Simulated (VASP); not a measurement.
# Bi (R-3m) in VASP: relaxation of cell and atoms with PBE

Aim: the relaxation of cell and atoms of Bi with PBE.

Everything below comes from runs of VASP 6.6.1. Logs are shortened: lines on timing, memory, paths and dates and some standing lists are left out, and cuts for length are marked.

## (1) The cell of the first run

The structure is trigonal, space group R-3m (No. 166). The conventional cell has a = 4.515 Å, b = 4.515 Å, c = 11.964 Å, α = 90.00°, β = 90.00°, γ = 120.00°. Bi (site symmetry 3m) has 6 Bi at 3.04 to 3.56 Å within 4.0 Å.

## (2) Relaxation of cell and atoms, PBE

INCAR

```
SYSTEM = Bi
ALGO = Normal
EDIFF = 1E-6
EDIFFG = -0.005
ENCUT = 600
GGA = PE
IBRION = 2
ISIF = 3
ISMEAR = -1
LASPH = .TRUE.
LCHARG = .FALSE.
LREAL = .FALSE.
LWAVE = .FALSE.
NELM = 60
NSW = 60
PREC = Accurate
SIGMA = 0.05
```

KPOINTS

```
k-points
0
G
  11 11 11
  0 0 0
```

POSCAR

```
Bi
1.0
    2.2574032211     -1.3033123574      3.9880790240
    0.0000000000      2.6066247148      3.9880790240
   -2.2574032211     -1.3033123574      3.9880790240
Bi
2
Direct
    0.2320000000      0.2320000000      0.2320000000
   -0.2320000000     -0.2320000000     -0.2320000000
```

Potentials or basis: VASP PAW PBE potentials, release 64 (Bi_d).

Launch:

```bash
> cat potpaw_PBE.64/Bi_d/POTCAR > POTCAR
> mpirun -np 1 vasp_std > vasp.out
```

OUTCAR:

```text
SYSTEM = Bi
   EDIFF = 1E-6
   EDIFFG = -0.005
   ENCUT = 600
   GGA = PE
   IBRION = 2
   ISIF = 3
   ISMEAR = -1
   LASPH = .TRUE.
   LREAL = .FALSE.
   NELM = 60
   NSW = 60
   PREC = Accurate

 ion  position               nearest neighbor table
   1  0.232  0.232  0.232-   2 3.04   2 3.04   2 3.04   2 3.56   2 3.56   2 3.56
   2  0.768  0.768  0.768-   1 3.04   1 3.04   1 3.04   1 3.56   1 3.56   1 3.56

  LATTYP: Found a trigonal (rhomboedric) cell.
 ALAT       =     4.7643747444
 COS(alpha) =     0.5510102270

  Lattice vectors:

 A1 = (   2.2574032211,  -1.3033123574,   3.9880790240)
 A2 = (   0.0000000000,   2.6066247148,   3.9880790240)
 A3 = (  -2.2574032211,  -1.3033123574,   3.9880790240)

Analysis of symmetry for initial positions (statically):
=====================================================================
 Subroutine PRICEL returns:
 Original cell was already a primitive cell.

 Routine SETGRP: Setting up the symmetry group for a
 trigonal (rhombohedral) supercell.

 Subroutine GETGRP returns: Found 12 space group operations
 (whereof 12 operations were pure point group operations)
 out of a pool of 12 trial point group operations.

The static configuration has the point symmetry D_3d.

Analysis of symmetry for dynamics (positions and initial velocities):
=====================================================================
 Subroutine PRICEL returns:
 Original cell was already a primitive cell.

 Routine SETGRP: Setting up the symmetry group for a
 trigonal (rhombohedral) supercell.

 Subroutine GETGRP returns: Found 12 space group operations
 (whereof 12 operations were pure point group operations)
 out of a pool of 12 trial point group operations.

The dynamic configuration has the point symmetry D_3d.

 Subroutine INISYM returns: Found 12 space group operations
 (whereof 12 operations are pure point group operations),
 and found     1 'primitive' translations

----------------------------------------------------------------------------------------

                                     Primitive cell

  volume of cell :      70.4000

  direct lattice vectors                    reciprocal lattice vectors
     2.257403221 -1.303312357  3.988079024     0.221493438 -0.127879296  0.083582429
     0.000000000  2.606624715  3.988079024     0.000000000  0.255758592  0.083582429
    -2.257403221 -1.303312357  3.988079024    -0.221493438 -0.127879296  0.083582429

  length of vectors
     4.764374744  4.764374744  4.764374744     0.269069656  0.269069656  0.269069656

  position of ions in fractional coordinates (direct lattice)
     0.232000000  0.232000000  0.232000000
     0.768000000  0.768000000  0.768000000

  ion indices of the primitive-cell ions
   primitive index   ion index
                 1           1
                 2           2

----------------------------------------------------------------------------------------

 KPOINTS: k-points

Automatic generation of k-mesh.
 Grid dimensions read from file:
 generate k-points for:   11   11   11

 Generating k-lattice:

  Cartesian coordinates                     Fractional coordinates (reciprocal lattice)
     0.020135767 -0.011625391  0.007598403     0.090909091  0.000000000 -0.000000000
     0.000000000  0.023250781  0.007598403     0.000000000  0.090909091  0.000000000
    -0.020135767 -0.011625391  0.007598403    -0.000000000  0.000000000  0.090909091

  Length of vectors
     0.024460878  0.024460878  0.024460878

  Shift w.r.t. Gamma in fractional coordinates (k-lattice)
     0.000000000  0.000000000  0.000000000

 Subroutine IBZKPT returns following result:
 ===========================================

 Found    146 irreducible k-points:

 Following reciprocal coordinates:
            Coordinates               Weight
  0.000000  0.000000  0.000000      1.000000
  0.090909  0.000000  0.000000      6.000000
  0.181818  0.000000  0.000000      6.000000
  0.272727  0.000000 -0.000000      6.000000
  0.363636  0.000000  0.000000      6.000000
  0.454545 -0.000000  0.000000      6.000000
[... 16 lines left out ...]
 -0.272727  0.181818  0.000000     12.000000
 -0.181818  0.181818  0.000000      6.000000
 [... further k-points ...]
   k-points           NKPTS =    146   k-points in BZ     NKDIM =    146   number of bands    NBANDS=     19
   number of dos      NEDOS =    301   number of ions     NIONS =      2
   total plane-waves  NPLWV =  64000
   dimension x,y,z NGX =    40 NGY =   40 NGZ =   40
   dimension x,y,z NGXF=    80 NGYF=   80 NGZF=   80
   ions per type =               2
   NGX,Y,Z   is equivalent  to a cutoff of  13.96, 13.96, 13.96 a.u.
   NGXF,Y,Z  is equivalent  to a cutoff of  27.91, 27.91, 27.91 a.u.
 SYSTEM =  Bi
   PREC   = accura    normal or accurate (medium, high low for compatibility)
   ISTART =      0    job   : 0-new  1-cont  2-samecut
   ICHARG =      2    charge: 1-file 2-atom 10-const
   ISPIN  =      1    spin polarized calculation?
   LNONCOLLINEAR =      F non collinear calculations
   LSORBIT =      F    spin-orbit coupling
   LASPH  =      T    aspherical Exc in radial PAW
   ENCUT  =  600.0 eV  44.10 Ry    6.64 a.u.   9.52  9.52  9.52*2*pi/ulx,y,z
   NELM   =     60;   NELMIN=  2; NELMDL= -5     # of ELM steps
   EDIFF  = 0.1E-05   stopping-criterion for ELM
   LREAL  =      F    real-space projection
   EDIFFG = -.5E-02   stopping-criterion for IOM
   NSW    =     60    number of steps for IOM
   IBRION =      2    ionic relax: 0-MD 1-quasi-New 2-CG
   NFREE  =      1    steps in history (QN), initial steepest desc. (CG)
   ISIF   =      3    stress and relaxation
   ISYM   =      2    0-nonsym 1-usesym 2-fastsym
   POTIM  = 0.5000    time-step for ionic-motion
   TEBEG  =    0.0;   TEEND  =   0.0 temperature during run
   PSTRESS=    0.0 pullay stress
   NELECT =      30.0000    total number of electrons
   NUPDOWN=      -1.0000    fix difference up-down
   EMIN   =  10.00;   EMAX   =-10.00  energy-range for DOS
   EFERMI =   0.00;   METHOD = LEGACY
   ISMEAR =    -1;   SIGMA  =   0.05  broadening in eV -4-tet -1-fermi 0-gaus
   EFERMI_NEDOS =   21; number of points for ismear=-14 and -15
   IALGO  =     38    algorithm
   IMIX   =      4    mixing-type and parameters
     AMIX     =   0.40;   BMIX     =  1.00
     AMIX_MAG =   1.60;   BMIX_MAG =  1.00
  volume/ion in A,a.u.               =      35.20       237.54
  Fermi-wavevector in a.u.,A,eV,Ry     =   1.231944  2.328037 20.649378  1.517686
  Thomas-Fermi vector in A             =   2.366734
   LORBIT       =      0    0 simple, 1 ext, 2 COOP (PROOUT), +10 PAW based schemes
   GGA     = PE    functional components
   LHFCALC =     F    Hartree Fock is set to
   AEXX    =    0.0000 exact exchange contribution
   IVDW    =     0    specifies the selected vdW correction
   LEPSILON=     F    determine dielectric tensor
   LRPA    =     F    only Hartree local field effects (RPA)
 conjugate gradient relaxation of ions
 non-spin polarized calculation
  energy-cutoff  :      600.00
  volume of cell :       70.40
 maximum number of plane-waves:      2371
 NGX is ok and might be reduce to    40

--------------------------------------- Ionic step        1  -------------------------------------------

 number of electron      29.9999998 magnetization

 Free energy of the ion-electron system (eV)
  ---------------------------------------------------
  ext. energy  EPLUGINS =         0.00000000
  ---------------------------------------------------
  free energy    TOTEN  =        -7.74214657 eV

  energy without entropy =       -7.74056119  energy(sigma->0) =       -7.74135388

------------------------ aborting loop because EDIFF is reached ----------------------------------------

  FORCE on cell =-STRESS in cart. coord.  units (eV):
  Direction    XX          YY          ZZ          XY          YZ          ZX
  --------------------------------------------------------------------------------------
  -------------------------------------------------------------------------------------
  Total        1.1886991      1.1886991      1.1053245      0.0000000     -0.0000000      0.0000000
  in kB       27.0526518     27.0526518     25.1551970      0.0000000     -0.0000000      0.0000000
  external PRESSURE =      26.4201669 kB  Pullay stress =       0.0000000 kB
[... 89 lines left out ...]
  FREE ENERGIE OF THE ION-ELECTRON SYSTEM (eV)
  ---------------------------------------------------
  free  energy   TOTEN  =        -7.7757320756 eV

  energy  without entropy=       -7.7740156460  energy(sigma->0) =       -7.77487386

[... ionic steps 4 to 9 ...]

--------------------------------------- Ionic step       10  -------------------------------------------

 number of electron      29.9999999 magnetization

------------------------ aborting loop because EDIFF is reached ----------------------------------------

  FORCE on cell =-STRESS in cart. coord.  units (eV):
  Direction    XX          YY          ZZ          XY          YZ          ZX
  --------------------------------------------------------------------------------------
  -------------------------------------------------------------------------------------
  Total        0.0211450      0.0211450      0.0076986      0.0000000      0.0000000      0.0000000
  in kB        0.4602381      0.4602381      0.1675669      0.0000000      0.0000000      0.0000000
  external PRESSURE =       0.3626810 kB  Pullay stress =       0.0000000 kB
[... 57 lines left out ...]
  energy  without entropy=       -7.7746493914  energy(sigma->0) =       -7.77551047

--------------------------------------- Ionic step       12  -------------------------------------------

 number of electron      29.9999999 magnetization

 Free energy of the ion-electron system (eV)
  ---------------------------------------------------
  ext. energy  EPLUGINS =         0.00000000
  ---------------------------------------------------
  free energy    TOTEN  =        -7.77637174 eV

  energy without entropy =       -7.77465045  energy(sigma->0) =       -7.77551110

 E-fermi :   5.8379     XC(G=0):  -9.3183

 val. band max:        5.8064776639   @ k =   0.3636   0.1818   0.1818
 cond. band min:       5.9345362034   @ k =   0.4545   0.0909   0.0909
 fundamental gap:      0.1280585395
 Fermi energy:         5.8379444980

 k-point     1 :       0.0000    0.0000    0.0000
  band No.  band energies     occupation
      1     -17.0287      2.00000
      2     -17.0287      2.00000
      3     -16.8958      2.00000
      4     -16.8958      2.00000
      5     -16.8837      2.00000
      6     -16.7363      2.00000
[... 11 lines left out ...]
     18       8.6856      0.00000
     19      11.4404      0.00000
[... 489 lines left out ...]
      3     -16.8778      2.00000
      4     -16.8692      2.00000
      5     -16.8314      2.00000
      6     -16.7883      2.00000
[... 11 lines left out ...]
     18       9.3683      0.00000
     19      10.7429      0.00000

 [... further k-points ...]

------------------------ aborting loop because EDIFF is reached ----------------------------------------

  FORCE on cell =-STRESS in cart. coord.  units (eV):
  Direction    XX          YY          ZZ          XY          YZ          ZX
  --------------------------------------------------------------------------------------
  -------------------------------------------------------------------------------------
  Total        0.0027402      0.0027402     -0.0077227     -0.0000000      0.0000000      0.0000000
  in kB        0.0596044      0.0596044     -0.1679863     -0.0000000      0.0000000      0.0000000
  external PRESSURE =      -0.0162592 kB  Pullay stress =       0.0000000 kB
[... 17 lines left out ...]
  FREE ENERGIE OF THE ION-ELECTRON SYSTEM (eV)
  ---------------------------------------------------
  free  energy   TOTEN  =        -7.7763717417 eV

  energy  without entropy=       -7.7746504539  energy(sigma->0) =       -7.77551110

 reached required accuracy - stopping structural energy minimisation
```

Wall time 23 min (1 thread of Intel Xeon 6975P-C, shared host); peak memory 0.39 GiB.

Results:

```
Free energy                           : -7.7764 eV
Relaxed volume                        : 36.83 Å³/atom
Relaxed cell                          : a = 4.838 Å, b = 4.838 Å, c = 4.838 Å, α = 56.53°, β = 56.53°, γ = 56.53°
Space group after relaxing (to 0.1 Å) : R-3m (No. 166)
Energy gained by relaxing             : 17.1 meV/atom
Ionic steps                           : 12
Pressure after relaxing               : 0.0 GPa
Largest force after relaxing          : 0.003 eV/Å
Band gap on the k mesh                : zero (bands 15 and 16 overlap by 0.08 eV)
```

Forces in eV/Å, atoms in the order of the input:
```
Bi   0.000  0.000 -0.003
Bi   0.000  0.000  0.003
```

Step by step:
```
step  energy change (eV)  largest force (eV/Å)  pressure (GPa)  volume (Å³)
   1              0.0000                0.4182            2.64        70.40
   2             -0.0206                0.1444           -1.49        76.48
   3             -0.0336                0.0554           -0.05        74.04
   4             -0.0339                0.0359           -0.11        73.94
   5             -0.0341                0.0166            0.01        73.65
   6             -0.0342                0.0041           -0.02        73.76
   7             -0.0342                0.0058           -0.02        73.77
   8             -0.0342                0.0032           -0.01        73.71
   9             -0.0342                0.0051            0.06        73.55
  10             -0.0342                0.0073            0.04        73.61
  11             -0.0342                0.0004            0.02        73.64
  12             -0.0342                0.0032            0.00        73.66
```

Final structure:
```
CELL_PARAMETERS angstrom
2.29109 -1.32276 4.05073
0.00000 2.64552 4.05073
-2.29109 -1.32276 4.05073
ATOMIC_POSITIONS crystal
Bi 0.23381 0.23381 0.23381
Bi 0.76619 0.76619 0.76619
```

Caveat: spin-orbit coupling is left out, which moves the levels of the heavy elements.

The gap in the log of VASP goes by the Fermi energy; the results here count the filled bands.